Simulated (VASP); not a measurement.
A run of VASP 6.6.1 is set up as follows.

The input INCAR:

```
  PREC = Accurate
  ENCUT = 600
  EDIFF = 1E-6
  ISMEAR = 0
  SIGMA = 0.13605693122994
  LREAL = F
  LASPH = T
  NELM = 120
  ALGO = Normal
  ISIF = 2
  LWAVE = F
  LCHARG = F
  GGA = B5
  ALDAX = 1.0
  AGGAX = 1.0
  AGGAC = 1.0
  ALDAC = 0.0
  NBANDS = 27
  GGA_COMPAT = F
```

KPOINTS

```
regular mesh
0
Gamma
  3 3 3
```

The input POSCAR:

```
MgIn2N2
1.0
    1.6944528943      0.9782928346      7.8856033776
   -1.6944528943      0.9782928346      7.8856033776
    0.0000000000     -1.9565856693      7.8856033776
Mg In N
1 2 2
Direct
    0.0000000000      0.0000000000      0.0000000000
    0.4383392201      0.4383392201      0.4383392201
    0.5616607799      0.5616607799      0.5616607799
    0.2777515594      0.2777515594      0.2777515594
    0.7222484406      0.7222484406      0.7222484406
```

Potentials or basis: VASP PAW PBE potentials, release 64 (Mg, In_d, N).

The run is started by

```console
$ cat potpaw_PBE.64/Mg/POTCAR potpaw_PBE.64/In_d/POTCAR potpaw_PBE.64/N/POTCAR > POTCAR
$ mpirun -np 1 vasp_std > vasp.out
```

Question: What does it give for the pressure?

Answer: -0.1 GPa.

Question: What does it give for the largest force?

Answer: 0.031 eV/Å.

Forces on the atoms (eV/Å):
```
Mg   0.000  0.000  0.000
In   0.000  0.000  0.005
In   0.000  0.000 -0.005
N    0.000  0.000  0.031
N    0.000  0.000 -0.031
```

Caveat: the k points lie up to 0.72 Å⁻¹ apart; the PAW data sets were made with another functional, which shifts forces and pressure a little.

Cost: the BLYP single point behind this (5 atoms in its input) took 4.5 min (wall time) on one MPI rank of Intel Xeon (Emerald Rapids). The host was shared, so the time is rough.
